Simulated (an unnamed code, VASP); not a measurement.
## Si3C2: VASP beside the unnamed code

File INCAR:

```
PREC = Accurate
ENCUT = 520
EDIFF = 1E-6
ISMEAR = 0
SIGMA = 0.1
LREAL = F
LASPH = T
NELM = 150
ALGO = Normal
ISIF = 2
LWAVE = F
LCHARG = T
ISPIN = 2
MAGMOM = 0 0 0 1 1
LORBIT = 11
GGA = PE
LELF = T
LVHAR = T
NBANDS = 22
```

Contents of KPOINTS:

```
Automatic mesh
0
Gamma
  6 6 6
```

File POSCAR:

```
Si3C2
1.0
    1.3604362900      0.7854482600     11.1079158000
   -1.3604362900      0.7854482600     11.1079158000
    0.0000000000     -1.5708965200     11.1079158000
Si C
3 2
Direct
    0.3000000000      0.3000000000      0.3000000000
    0.5000000000      0.5000000000      0.5000000000
    0.7000000000      0.7000000000      0.7000000000
    0.9000000000      0.9000000000      0.9000000000
    0.1000000000      0.1000000000      0.1000000000
```

Input for the unnamed code:

```yaml
crystal:
  lattice:
    - [1.36043629, 0.78544826, 11.1079158]
    - [-1.36043629, 0.78544826, 11.1079158]
    - [0.0, -1.57089652, 11.1079158]
  atoms:
    - { symbol: Si, position: [0.3, 0.3, 0.3] }
    - { symbol: Si, position: [0.5, 0.5, 0.5] }
    - { symbol: Si, position: [0.7, 0.7, 0.7] }
    - { symbol: C, position: [0.9, 0.9, 0.9], spin: 1.0 }
    - { symbol: C, position: [0.1, 0.1, 0.1], spin: 1.0 }
basis:
  ecutwfc: 420
kpoints:
  mp_grid: { grid: [6, 6, 6] }
hamiltonian:
  xc: pbe
scf:
  occupations: { method: gaussian, width: 0.1 }
  lower_state_search: "off"
output:
  forces: true
  stress: true
  eigenvalues: true
  populations: true
magnetization:
  spin_polarized: true
```

Alike in both runs: task single point; functional PBE; k mesh 6 × 6 × 6; occupations gaussian, width 0.1 eV; collinear spin.

|  | VASP | unnamed code |
| --- | --- | --- |
| version | VASP 6.6.1 | unnamed code |
| potentials or method | VASP PAW PBE potentials, release 64 (Si, C) | scalar-relativistic, plane waves, PAW |
| plane-wave cutoff (eV) | 520 | 420 |
| valence electrons in the cell | 20 | 20 |

The unnamed code gave:

```
gap on the k mesh at the Fermi level (eV)                     : none
pressure (GPa)                                                : -15.3
traceless stress, the component that is largest in VASP (GPa) : -10.23
rms of the force components (eV/Å)                            : 0.621
net moment per atom (μB)                                      : 0.00
```

Problem. Estimate VASP's values.

Solution. gap on the k mesh at the Fermi level (eV): none; pressure (GPa): -15.3; traceless stress, the component that is largest in VASP (GPa): -10.22; rms of the force components (eV/Å): 0.619; net moment per atom (μB): 0.00.

Atom by atom the forces differ by 0.002 eV/Å (rms over components). A gap of «none» marks a metal or a gap that the smearing closes. The functional is the same, so the differences come from potentials, cutoffs and numerics. The unnamed code's warnings: seeded moment not kept.

The k mesh is coarse, so the values compare programs but aren't converged.

Run times:

|  | VASP | unnamed code |
| --- | --- | --- |
| wall time | not given | 10 s |
| run on | 1 core | 1 thread |
| processor | Intel Xeon Platinum 8559C (Emerald Rapids) | Intel Xeon at 2.7 GHz |
| launch command | `mpirun -np 1 vasp_std > vasp.out` | `dft run input.yaml --threads 1 --pin off --max-ram 2560MiB --backend cpu --events-out ev --progress --plain --runs-dir out` |

Each run was timed once on a shared host, so it is rough. A time includes anything else that the run computed. The unnamed code was a development build.
